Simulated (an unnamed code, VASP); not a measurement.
## InSe in VASP and in the unnamed code

```
In Se
1.0
    12.14199    0.00000    0.00000
    -6.07099   10.51527    0.00000
     0.00000    0.00000   18.05206
In Se
36 36
Direct
  0.11210 0.22546 0.07757
  0.11103 0.55579 0.07717
  0.11083 0.88827 0.07747
  0.44741 0.22132 0.07620
  0.44587 0.55605 0.07593
  0.44450 0.88770 0.07889
  0.77912 0.22325 0.07717
  0.77694 0.55440 0.07773
  0.77558 0.88729 0.07765
  0.10790 0.22078 0.92576
  0.11554 0.55814 0.92338
  0.11152 0.88756 0.92335
  0.44178 0.21778 0.92329
  0.44811 0.55324 0.92303
  0.44241 0.88898 0.92246
  0.78013 0.22120 0.92432
  0.77910 0.55482 0.92252
  0.77852 0.89040 0.92070
  0.00434 0.99688 0.42170
  0.99907 0.33260 0.42287
  0.00100 0.67330 0.42023
  0.32231 0.99454 0.42282
  0.33463 0.33545 0.42305
  0.32985 0.66057 0.42224
  0.66902 0.00085 0.41995
  0.66628 0.33150 0.42390
  0.66400 0.66408 0.41879
  0.99999 0.99932 0.57465
  0.99891 0.33397 0.57676
  0.99735 0.66219 0.57830
  0.33715 0.00365 0.57984
  0.33217 0.33610 0.57817
  0.33390 0.66714 0.57726
  0.66752 0.99902 0.57943
  0.67192 0.33328 0.57757
  0.66658 0.66465 0.57925
  0.10811 0.21785 0.35122
  0.10654 0.55370 0.35395
  0.11238 0.89328 0.35441
  0.44620 0.22495 0.35186
  0.44228 0.55338 0.35104
  0.44824 0.88781 0.35485
  0.77532 0.22046 0.35359
  0.77950 0.55522 0.35089
  0.77930 0.89267 0.35169
  0.10653 0.22247 0.64679
  0.11077 0.55426 0.64804
  0.11155 0.88841 0.64420
  0.44428 0.22364 0.64684
  0.44828 0.55705 0.64287
  0.44949 0.89306 0.64666
  0.77968 0.22520 0.64838
  0.78199 0.55812 0.64720
  0.77956 0.89268 0.64828
  0.22150 0.11371 0.14576
  0.21867 0.44124 0.14694
  0.22334 0.77794 0.14543
  0.55757 0.11607 0.14723
  0.55556 0.45152 0.14563
  0.55373 0.77739 0.14845
  0.88502 0.11055 0.14609
  0.88997 0.44526 0.15008
  0.88935 0.78056 0.14853
  0.21945 0.10883 0.85249
  0.22197 0.45104 0.85212
  0.22393 0.77634 0.85126
  0.55040 0.10992 0.85326
  0.55574 0.44505 0.85331
  0.55926 0.78273 0.85440
  0.88782 0.11107 0.84949
  0.88544 0.44066 0.85398
  0.89099 0.77900 0.85303
```

Alike in both runs: task single point; functional PBEsol; k mesh 2 × 2 × 1; occupations gaussian, width 0.03 eV; no spin polarisation.

```csv
,VASP,unnamed code
version,VASP 6.6.1,unnamed code
potentials or method,"VASP PAW PBE potentials, release 64 (In_d, Se)","scalar-relativistic, plane waves, PAW"
plane-wave cutoff (eV),520,420
valence electrons in the cell,684,1044
```

|  | VASP | unnamed code | unnamed code less VASP |
| --- | --- | --- | --- |
| gap on the k mesh at the Fermi level (eV) | 0.61 | 0.62 | +0.011 |
| rms of the force components (eV/Å) | 0.275 | 0.271 | -0.0038 |

VASP's potentials were made for PBE, not for PBEsol. Atom by atom the forces differ by 0.012 eV/Å (rms over components). VASP's potentials hold 684 valence electrons a cell and the unnamed code's 1044, so a difference there can come from the potentials and not from the codes.

Cost of the runs:

|  | VASP | unnamed code |
| --- | --- | --- |
| wall time | not given | 173 s |
| run on | 1 MPI rank | 8 threads |
| processor | AMD EPYC 7R13 (Zen 3) | Arm Neoverse N1 |
| GPUs | 1 NVIDIA H100 GPU | none |
| launch command | `mpirun -np 1 vasp_std > vasp.out` | `dft run input.yaml --threads 8 --max-ram 65536MiB --backend cpu --events-out ev --progress --plain --runs-dir out` |

Each run was timed once, in some cases on a host shared with other jobs. A time includes anything else that the run computed. The unnamed code was a development build. These times show the scale of the cost.
